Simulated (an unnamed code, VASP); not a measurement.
**Fe in VASP and in the unnamed code**

Contents of INCAR:

```
SYSTEM = Fe
PREC = Accurate
ENCUT = 690
EDIFF = 1E-6
ISMEAR = 0
SIGMA = 0.15
LREAL = .False.
LASPH = .True.
NELM = 200
ALGO = Normal
ISIF = 2
LWAVE = .False.
LCHARG = .False.
ISPIN = 2
MAGMOM = 2.44
LORBIT = 11
LMAXMIX = 4
GGA = PE
NBANDS = 18
GGA_COMPAT = .False.
```

KPOINTS

```
regular mesh
0
Gamma
  12 12 12
  0 0 0
```

File POSCAR:

```
Fe
1.0
   -1.1857951398      1.1857951398      1.8567180299
    1.1857951398     -1.1857951398      1.8567180299
    1.1857951398      1.1857951398     -1.8567180299
Fe
1
Direct
    0.0000000000      0.0000000000      0.0000000000
```

Input for the unnamed code:

```yaml
crystal:
  lattice:
    - [-1.1857951398, 1.1857951398, 1.8567180299]
    - [1.1857951398, -1.1857951398, 1.8567180299]
    - [1.1857951398, 1.1857951398, -1.8567180299]
  atoms:
    - { symbol: Fe, position: [0.0, 0.0, 0.0], spin: 2.44 }
basis:
  ecutwfc: 520.0
kpoints:
  mp_grid: { grid: [12, 12, 12] }
hamiltonian:
  xc: pbe
scf:
  occupations: { method: gaussian, width: 0.15 }
output:
  forces: true
  stress: true
  eigenvalues: true
  populations: true
magnetization:
  spin_polarized: true
```

Alike in both runs: task single point; functional PBE; k mesh 12 × 12 × 12; occupations gaussian, width 0.15 eV; collinear spin.

|  | VASP | unnamed code |
| --- | --- | --- |
| version | VASP 6.6.1 | unnamed code |
| potentials or method | VASP PAW PBE potentials, release 64 (Fe_sv) | scalar-relativistic, plane waves, PAW |
| plane-wave cutoff (eV) | 690 | 520 |
| valence electrons in the cell | 16 | 16 |

VASP gave:

* gap on the k mesh at the Fermi level (eV): none
* pressure (GPa): 4.6
* traceless stress, the component that is largest in VASP (GPa): -14.68
* net moment per atom (μB): 1.17
* size of the moment on the site where the two differ most (μB): 1.16

Task: What did the unnamed code give for the same quantities?

Result: gap on the k mesh at the Fermi level (eV): none; pressure (GPa): 6.1; traceless stress, the component that is largest in VASP (GPa): -14.82; net moment per atom (μB): 1.16; size of the moment on the site where the two differ most (μB): 1.17.

Site moments also hang on the region over which each program counts them. A gap of «none» marks a metal or a gap that the smearing closes.

Run times:

|  | VASP | unnamed code |
| --- | --- | --- |
| wall time | not given | 22 s |
| run on | 1 core | 1 thread |
| processor | Intel Xeon 6975P-C (Granite Rapids) | Arm Neoverse V1 |
| launch command | `mpirun -np 1 vasp_std > vasp.out` | `dft run input.yaml --threads 1 --pin off --max-ram 2048MiB --backend cpu --events-out ev --progress --plain --runs-dir out` |

Each run was timed once on a host shared with other jobs, which can slow it. A run may also have computed things that aren't shown. The unnamed code was a development build.
